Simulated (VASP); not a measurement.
Write the native input for VASP 6.6.1 that does the following.

- Task: single point
- Functional: RPBE
- Potentials or basis: VASP PAW PBE potentials, release 64 (Sn_d, Se)
- Cutoff: 520 eV
- k mesh: 3 × 6 × 6
- Occupations: fermi-dirac, width 0.05 eV
- Spin: no spin polarisation
- Dipole correction: no
- Further INCAR settings: ALGO = Normal; EDIFF = 1e-06; NBANDS = 50

The structure of SnSe lies in POSCAR:

```
SnSe
1.0
   11.1868733615      0.0000000000      0.0000000000
    0.0000000000      4.1044657955      0.0000000000
    0.0000000000      0.0000000000      4.3689540449
Sn Se
4 4
Direct
    0.8770000000      0.7500000000      0.9090000000
    0.6230000000      0.2500000000      0.4090000000
    0.3770000000      0.7500000000      0.5910000000
    0.1230000000      0.2500000000      0.0910000000
    0.6430000000      0.7500000000      0.9840000000
    0.8570000000      0.2500000000      0.4840000000
    0.1430000000      0.7500000000      0.5160000000
    0.3570000000      0.2500000000      0.0160000000
```

The input as run:

INCAR

```
SYSTEM = SnSe
PREC = Accurate
ENCUT = 520
EDIFF = 1E-6
ISMEAR = -1
SIGMA = 0.05
LREAL = .False.
LASPH = .True.
NELM = 60
ALGO = Normal
ISIF = 2
LWAVE = .False.
LCHARG = .True.
GGA = RP
LELF = .True.
LVHAR = .True.
NBANDS = 50
```

KPOINTS

```
regular mesh
0
Gamma
  3 6 6
  0 0 0
```

Potentials or basis: VASP PAW PBE potentials, release 64 (Sn_d, Se).

Run with:

```sh
$ cat potpaw_PBE.64/Sn_d/POTCAR potpaw_PBE.64/Se/POTCAR > POTCAR
$ mpirun -np 1 vasp_std > vasp.out
```

It gave:

```json
{
 "Pressure": "8.3 GPa",
 "Largest force": "0.786 eV/Å",
 "Band gap on the k mesh": "0.57 eV (least direct gap 0.75 eV)"
}
```

Caveat: the cell stands under pressure; semilocal functionals underestimate gaps, and a narrow one can read as zero; the PAW data sets were made with another functional, which shifts forces and pressure a little; spin-orbit coupling is left out, which moves the levels of the heavy elements.

It took 4.5 min on 1 thread of Intel(R) Xeon(R) Platinum 8259CL CPU @ 2.50GHz (Skylake/Cascade Lake), with other jobs on the host, peak memory 0.41 GiB.
